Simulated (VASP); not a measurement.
# BeZnTeSe (P1) in VASP: notebook

BeZnTeSe is run at these levels: PBEsol, revPBE; tasks: single point.

Program: VASP 6.6.1. These are calculated values, not measurements. Logs are shortened: lines on timing, memory, paths and dates and some standing lists are left out, and cuts for length are marked.

## (1) The cell of the first run

The typed cell holds 4 atoms: a = 3.983 Å, b = 5.633 Å, c = 3.966 Å, α = 90.00°, β = 90.00°, γ = 90.00°.

## (2) Single point, PBEsol

INCAR reads:

```
PREC = Accurate
ENCUT = 520
EDIFF = 1E-6
ISMEAR = -1
SIGMA = 0.05
LREAL = False
LASPH = True
NELM = 120
ALGO = Normal
ISIF = 2
LWAVE = False
LCHARG = False
GGA = PS
NBANDS = 21
GGA_COMPAT = False
```

KPOINTS reads:

```
Automatic mesh
0
Gamma
  4 3 4
```

POSCAR reads:

```
BeZnTeSe
1.0
    2.8166860000     -2.8166860000      0.0000000000
    0.0000000000      0.0000000000      5.6333730000
   -2.8041520000     -2.8041520000      0.0000000000
Zn Te Be Se
1 1 1 1
Direct
    0.9967740000      0.0155690000      0.0003420000
    0.0067070000      0.2359290000      0.5272440000
    0.4945660000      0.5068850000      0.5035910000
    0.5342270000      0.7459700000      0.0199890000
```

Potentials or basis: VASP PAW PBE potentials, release 64 (Zn, Te, Be, Se).

Launch:

```
> cat potpaw_PBE.64/Zn/POTCAR potpaw_PBE.64/Te/POTCAR potpaw_PBE.64/Be/POTCAR potpaw_PBE.64/Se/POTCAR > POTCAR
> mpirun -np 1 vasp_std > vasp.out
```

OUTCAR:

```text
PREC = Accurate
   ENCUT = 520
   EDIFF = 1E-6
   ISMEAR = -1
   LREAL = False
   LASPH = True
   NELM = 120
   ISIF = 2
   GGA = PS

 ion  position               nearest neighbor table
   1  0.997  0.016  0.000-   2 2.25   4 2.39   2 2.43   4 2.63
   2  0.007  0.236  0.527-   1 2.25   1 2.43   3 2.47   3 2.55
   3  0.495  0.507  0.504-   4 2.35   4 2.46   2 2.47   2 2.55
   4  0.534  0.746  0.020-   3 2.35   1 2.39   3 2.46   1 2.63

  LATTYP: Found a simple orthorhombic cell.
 ALAT       =     3.9656697894
 B/A-ratio  =     1.0044698005
 C/A-ratio  =     1.4205350670

  Lattice vectors:

 A1 = (  -2.8041520000,  -2.8041520000,   0.0000000000)
 A2 = (   2.8166860000,  -2.8166860000,   0.0000000000)
 A3 = (   0.0000000000,   0.0000000000,   5.6333730000)

Analysis of symmetry for initial positions (statically):
=====================================================================
 Subroutine PRICEL returns:
 Original cell was already a primitive cell.

 Routine SETGRP: Setting up the symmetry group for a
 simple orthorhombic supercell.

 Subroutine GETGRP returns: Found  1 space group operations
 (whereof  1 operations were pure point group operations)
 out of a pool of  8 trial point group operations.

The static configuration has the point symmetry C_1 .

Analysis of symmetry for dynamics (positions and initial velocities):
=====================================================================
 Subroutine PRICEL returns:
 Original cell was already a primitive cell.

 Routine SETGRP: Setting up the symmetry group for a
 simple orthorhombic supercell.

 Subroutine GETGRP returns: Found  1 space group operations
 (whereof  1 operations were pure point group operations)
 out of a pool of  8 trial point group operations.

The dynamic configuration has the point symmetry C_1 .

 Subroutine INISYM returns: Found  1 space group operations
 (whereof  1 operations are pure point group operations),
 and found     1 'primitive' translations

----------------------------------------------------------------------------------------

                                     Primitive cell

  volume of cell :      88.9894

  direct lattice vectors                    reciprocal lattice vectors
     2.816686000 -2.816686000  0.000000000     0.177513574 -0.177513574  0.000000000
     0.000000000  0.000000000  5.633373000     0.000000000  0.000000000  0.177513543
    -2.804152000 -2.804152000  0.000000000    -0.178307025 -0.178307025  0.000000000

  length of vectors
     3.983395542  5.633373000  3.965669789     0.251042105  0.177513543  0.252164213

  position of ions in fractional coordinates (direct lattice)
     0.996774000  0.015569000  0.000342000
     0.006707000  0.235929000  0.527244000
     0.494566000  0.506885000  0.503591000
     0.534227000  0.745970000  0.019989000

  ion indices of the primitive-cell ions
   primitive index   ion index
                 1           1
                 2           2
                 3           3
                 4           4

----------------------------------------------------------------------------------------

 KPOINTS: Automatic mesh

Automatic generation of k-mesh.
 Grid dimensions read from file:
 generate k-points for:    4    3    4

 Generating k-lattice:

  Cartesian coordinates                     Fractional coordinates (reciprocal lattice)
     0.044378394 -0.044378394  0.000000000     0.250000000  0.000000000  0.000000000
     0.000000000  0.000000000  0.059171181     0.000000000  0.333333333  0.000000000
    -0.044576756 -0.044576756  0.000000000     0.000000000  0.000000000  0.250000000

  Length of vectors
     0.062760526  0.059171181  0.063041053

  Shift w.r.t. Gamma in fractional coordinates (k-lattice)
     0.000000000  0.000000000  0.000000000

 Subroutine IBZKPT returns following result:
 ===========================================

 Found     26 irreducible k-points:

 Following reciprocal coordinates:
            Coordinates               Weight
  0.000000  0.000000  0.000000      1.000000
  0.250000  0.000000  0.000000      2.000000
  0.500000  0.000000  0.000000      1.000000
  0.000000  0.333333  0.000000      2.000000
  0.250000  0.333333  0.000000      2.000000
  0.250000 -0.333333  0.000000      2.000000
[... 16 lines left out ...]
  0.000000  0.333333  0.500000      2.000000
  0.250000  0.333333  0.500000      2.000000
 [... further k-points ...]
   k-points           NKPTS =     26   k-points in BZ     NKDIM =     26   number of bands    NBANDS=     21
   number of dos      NEDOS =    301   number of ions     NIONS =      4
   total plane-waves  NPLWV =  37800
   dimension x,y,z NGX =    30 NGY =   42 NGZ =   30
   dimension x,y,z NGXF=    60 NGYF=   84 NGZF=   60
   ions per type =               1   1   1   1
   NGX,Y,Z   is equivalent  to a cutoff of  12.52, 12.39, 12.58 a.u.
   NGXF,Y,Z  is equivalent  to a cutoff of  25.04, 24.79, 25.15 a.u.
 SYSTEM =  unknown system
   PREC   = accura    normal or accurate (medium, high low for compatibility)
   ISTART =      0    job   : 0-new  1-cont  2-samecut
   ICHARG =      2    charge: 1-file 2-atom 10-const
   ISPIN  =      1    spin polarized calculation?
   LNONCOLLINEAR =      F non collinear calculations
   LSORBIT =      F    spin-orbit coupling
   LASPH  =      T    aspherical Exc in radial PAW
   ENCUT  =  520.0 eV  38.22 Ry    6.18 a.u.   7.41 10.47  7.37*2*pi/ulx,y,z
   NELM   =    120;   NELMIN=  2; NELMDL= -5     # of ELM steps
   EDIFF  = 0.1E-05   stopping-criterion for ELM
   LREAL  =      F    real-space projection
   EDIFFG = 0.1E-04   stopping-criterion for IOM
   NSW    =      0    number of steps for IOM
   IBRION =     -1    ionic relax: 0-MD 1-quasi-New 2-CG
   NFREE  =      0    steps in history (QN), initial steepest desc. (CG)
   ISIF   =      2    stress and relaxation
   ISYM   =      2    0-nonsym 1-usesym 2-fastsym
   POTIM  = 0.5000    time-step for ionic-motion
   TEBEG  =    0.0;   TEEND  =   0.0 temperature during run
   PSTRESS=    0.0 pullay stress
   NELECT =      26.0000    total number of electrons
   NUPDOWN=      -1.0000    fix difference up-down
   EMIN   =  10.00;   EMAX   =-10.00  energy-range for DOS
   EFERMI =   0.00;   METHOD = LEGACY
   ISMEAR =    -1;   SIGMA  =   0.05  broadening in eV -4-tet -1-fermi 0-gaus
   EFERMI_NEDOS =   21; number of points for ismear=-14 and -15
   IALGO  =     38    algorithm
   IMIX   =      4    mixing-type and parameters
     AMIX     =   0.40;   BMIX     =  1.00
     AMIX_MAG =   1.60;   BMIX_MAG =  1.00
  volume/ion in A,a.u.               =      22.25       150.13
  Fermi-wavevector in a.u.,A,eV,Ry     =   1.086308  2.052825 16.055770  1.180066
  Thomas-Fermi vector in A             =   2.222442
   LORBIT       =      0    0 simple, 1 ext, 2 COOP (PROOUT), +10 PAW based schemes
   GGA     = PS    functional components
   LHFCALC =     F    Hartree Fock is set to
   AEXX    =    0.0000 exact exchange contribution
   IVDW    =     0    specifies the selected vdW correction
   LEPSILON=     F    determine dielectric tensor
   LRPA    =     F    only Hartree local field effects (RPA)
 non-spin polarized calculation
  energy-cutoff  :      520.00
  volume of cell :       88.99
 maximum number of plane-waves:      2423
 NGX is ok and might be reduce to    30
   NGX = 15   NGY = 21   NGZ = 15

 number of electron      26.0000005 magnetization

 Free energy of the ion-electron system (eV)
  ---------------------------------------------------
  ext. energy  EPLUGINS =         0.00000000
  ---------------------------------------------------
  free energy    TOTEN  =       -14.08024604 eV

  energy without entropy =      -14.08024603  energy(sigma->0) =      -14.08024604

 E-fermi :   4.4009     XC(G=0):  -9.4090

 val. band max:        3.6226871330   @ k =   0.0000   0.0000   0.0000
 cond. band min:       5.1780892485   @ k =   0.5000   0.0000   0.5000
 fundamental gap:      1.5554021154
 Fermi energy:         4.4009449398

 k-point     1 :       0.0000    0.0000    0.0000
  band No.  band energies     occupation
      1      -9.6800      2.00000
      2      -8.1078      2.00000
      3      -3.9744      2.00000
      4      -3.8031      2.00000
      5      -3.7037      2.00000
      6      -3.5383      2.00000
[... 13 lines left out ...]
     20      12.1904      0.00000
     21      13.6972      0.00000

 k-point     2 :       0.2500    0.0000    0.0000
  band No.  band energies     occupation
      1      -9.4035      2.00000
      2      -8.1061      2.00000
      3      -3.9656      2.00000
      4      -3.8535      2.00000
      5      -3.6386      2.00000
      6      -3.5517      2.00000
[... 13 lines left out ...]
     20      12.0407      0.00000
     21      12.1331      0.00000

 k-point     3 :       0.5000    0.0000    0.0000
  band No.  band energies     occupation
      1      -9.0192      2.00000
      2      -8.1991      2.00000
      3      -3.9552      2.00000
      4      -3.8468      2.00000
      5      -3.6642      2.00000
      6      -3.5578      2.00000
[... 13 lines left out ...]
     20      10.5838      0.00000
     21      10.9920      0.00000

 k-point     4 :       0.0000    0.3333    0.0000
  band No.  band energies     occupation
      1      -9.4626      2.00000
      2      -8.4540      2.00000
      3      -3.9865      2.00000
      4      -3.8795      2.00000
      5      -3.6983      2.00000
      6      -3.5853      2.00000
[... 13 lines left out ...]
     20      11.4447      0.00000
     21      12.1503      0.00000

 k-point     5 :       0.2500    0.3333    0.0000
  band No.  band energies     occupation
      1      -9.2426      2.00000
      2      -8.3210      2.00000
      3      -3.9721      2.00000
      4      -3.8748      2.00000
      5      -3.6406      2.00000
      6      -3.5513      2.00000
[... 13 lines left out ...]
     20      10.6892      0.00000
     21      10.7832      0.00000

 k-point     6 :       0.2500   -0.3333    0.0000
  band No.  band energies     occupation
      1      -9.2530      2.00000
      2      -8.3041      2.00000
      3      -3.9720      2.00000
      4      -3.8284      2.00000
      5      -3.6614      2.00000
      6      -3.5525      2.00000
[... 13 lines left out ...]
     20      10.7591      0.00000
     21      11.1289      0.00000

 k-point     7 :       0.5000    0.3333    0.0000
  band No.  band energies     occupation
      1      -8.9967      2.00000
      2      -8.1675      2.00000
      3      -3.9589      2.00000
      4      -3.7993      2.00000
      5      -3.6299      2.00000
      6      -3.5159      2.00000
[... 13 lines left out ...]
     20      11.4919      0.00000
     21      11.9271      0.00000
[... 291 lines left out ...]
      1      -9.0406      2.00000
      2      -8.0095      2.00000
      3      -3.8441      2.00000
      4      -3.7053      2.00000
      5      -3.6128      2.00000
      6      -3.5939      2.00000
[... 13 lines left out ...]
     20      10.0997      0.00000
     21      10.6153      0.00000

 k-point    21 :       0.2500    0.0000    0.5000
  band No.  band energies     occupation
      1      -8.8879      2.00000
      2      -7.8004      2.00000
      3      -3.8158      2.00000
      4      -3.7427      2.00000
      5      -3.6663      2.00000
      6      -3.5414      2.00000
[... 13 lines left out ...]
     20      12.0335      0.00000
     21      12.3708      0.00000

 k-point    22 :       0.5000    0.0000    0.5000
  band No.  band energies     occupation
      1      -8.7213      2.00000
      2      -7.5592      2.00000
      3      -3.8130      2.00000
      4      -3.7786      2.00000
      5      -3.6319      2.00000
      6      -3.4831      2.00000
[... 13 lines left out ...]
     20      13.9422      0.00000
     21      14.1740      0.00000

 k-point    23 :       0.0000    0.3333    0.5000
  band No.  band energies     occupation
      1      -9.0093      2.00000
      2      -7.9859      2.00000
      3      -3.8045      2.00000
      4      -3.7079      2.00000
      5      -3.6117      2.00000
      6      -3.5880      2.00000
[... 13 lines left out ...]
     20      11.7797      0.00000
     21      11.9886      0.00000

 k-point    24 :       0.2500    0.3333    0.5000
  band No.  band energies     occupation
      1      -8.8666      2.00000
      2      -7.7818      2.00000
      3      -3.7939      2.00000
      4      -3.7246      2.00000
      5      -3.6522      2.00000
      6      -3.5386      2.00000
[... 13 lines left out ...]
     20      10.6940      0.00000
     21      11.6590      0.00000

 [... further k-points ...]

------------------------ aborting loop because EDIFF is reached ----------------------------------------

  FORCE on cell =-STRESS in cart. coord.  units (eV):
  Direction    XX          YY          ZZ          XY          YZ          ZX
  --------------------------------------------------------------------------------------
  -------------------------------------------------------------------------------------
  Total        2.8181749      2.5990222      1.4423099      3.2055794      1.0543303      2.0833360
  in kB       50.7387816     46.7931278     25.9675318     57.7136626     18.9822986     37.5086487
  external PRESSURE =      41.1664804 kB  Pullay stress =       0.0000000 kB

 VOLUME and BASIS-vectors are now :
 -----------------------------------------------------------------------------
  energy-cutoff  :      520.00
  volume of cell :       88.99
      direct lattice vectors                 reciprocal lattice vectors
     2.816686000 -2.816686000  0.000000000     0.177513574 -0.177513574  0.000000000
     0.000000000  0.000000000  5.633373000     0.000000000  0.000000000  0.177513543
    -2.804152000 -2.804152000  0.000000000    -0.178307025 -0.178307025  0.000000000

 POSITION                                       TOTAL-FORCE (eV/Angst)
 -----------------------------------------------------------------------------------
      2.80664     -2.80856      0.08771        -1.064718     -1.784576     -2.828285
     -1.45958     -1.49736      1.32908         1.497683      1.480492      3.489336
     -0.01911     -2.80518      2.85547         0.112113     -0.444559      0.465802
      1.44870     -1.56080      4.20233        -0.545078      0.748642     -1.126854
 -----------------------------------------------------------------------------------
    total drift:                                0.001346     -0.001214     -0.001633

  FREE ENERGIE OF THE ION-ELECTRON SYSTEM (eV)
  ---------------------------------------------------
  free  energy   TOTEN  =       -14.0802460425 eV

  energy  without entropy=      -14.0802460300  energy(sigma->0) =      -14.08024604
```

Run time: 48 s. Hardware: 1 thread of Intel Xeon 8481C, shared host; peak memory 0.23 GiB.

Results:

* Free energy: -14.0802 eV
* Pressure: 4.1 GPa
* Largest force: 4.076 eV/Å
* Band gap on the k mesh: 1.56 eV (least direct gap 1.79 eV)

Forces in eV/Å, atoms in the order of the input:
```
Zn  -1.065 -1.785 -2.828
Te   1.498  1.480  3.489
Be   0.112 -0.445  0.466
Se  -0.545  0.749 -1.127
```

Caveat: the cell stands under pressure; the PAW data sets were made with another functional, which shifts forces and pressure a little; spin-orbit coupling is left out, which moves the levels of the heavy elements. A k mesh can miss the band edges.

## (3) Single point, revPBE

INCAR reads:

```
SYSTEM = BeZnTeSe
ALGO     = Normal         ! electronic algorithm
EDIFF    = 1E-6           ! SCF threshold, eV
ENCUT    = 520            ! plane-wave cutoff, eV
GGA      = RE             ! functional
GGA_COMPAT= .False.      
ISIF     = 2              ! what is computed and relaxed
ISMEAR   = -1             ! smearing method
LASPH    = .True.         ! aspherical terms in the spheres
LCHARG   = .False.        ! write CHGCAR
LREAL    = .False.        ! projectors in reciprocal space
LWAVE    = .False.        ! write WAVECAR
NBANDS   = 21             ! bands
NELM     = 120            ! most SCF steps
PREC     = Accurate       ! precision mode
SIGMA    = 0.05           ! smearing width, eV
```

KPOINTS reads:

```
k-points
0
Gamma
  4 3 4
  0 0 0
```

POSCAR is that of step 2.

Potentials or basis: VASP PAW PBE potentials, release 64 (Zn, Te, Be, Se).

Launch:

```
> cat potpaw_PBE.64/Zn/POTCAR potpaw_PBE.64/Te/POTCAR potpaw_PBE.64/Be/POTCAR potpaw_PBE.64/Se/POTCAR > POTCAR
> mpirun -np 1 vasp_std > vasp.out
```

Run time: 31 s. Hardware: 1 thread of Intel Xeon 8481C, shared host; peak memory 0.23 GiB.

It converged, with:

```yaml
Free_energy: -11.5106 eV
Pressure: 8.2 GPa
Largest_force: 4.408 eV/Å
Band_gap_on_the_k_mesh: 1.76 eV (least direct gap 2.00 eV)
```

Forces on the atoms (eV/Å):
```
Zn  -1.080 -1.872 -2.941
Te   1.571  1.530  3.824
Be   0.113 -0.451  0.460
Se  -0.605  0.793 -1.343
```

Stress tensor (GPa, compression positive):
```
9.19 6.19 4.03
6.19 8.77 1.92
4.03 1.92 6.64
```

Levels at points of the mesh, in eV from the valence-band top:
| k point | band 11 | band 12 | band 13 | band 14 | band 15 | band 16 |
| --- | --- | --- | --- | --- | --- | --- |
| (0.00, 0.00, 0.00) | -0.50 | -0.17 | 0.00 | 2.00 | 2.64 | 2.94 |
| (0.50, 0.00, 0.00) | -2.83 | -1.71 | -1.02 | 3.62 | 3.85 | 5.26 |
| (0.00, 0.00, 0.50) | -3.07 | -1.20 | -0.99 | 3.85 | 3.94 | 5.42 |
| (0.50, 0.00, 0.50) | -2.70 | -2.62 | -2.48 | 1.76 | 2.58 | 2.85 |

Caveat: the cell stands under pressure; the PAW data sets were made with another functional, which shifts forces and pressure a little; spin-orbit coupling is left out, which moves the levels of the heavy elements.
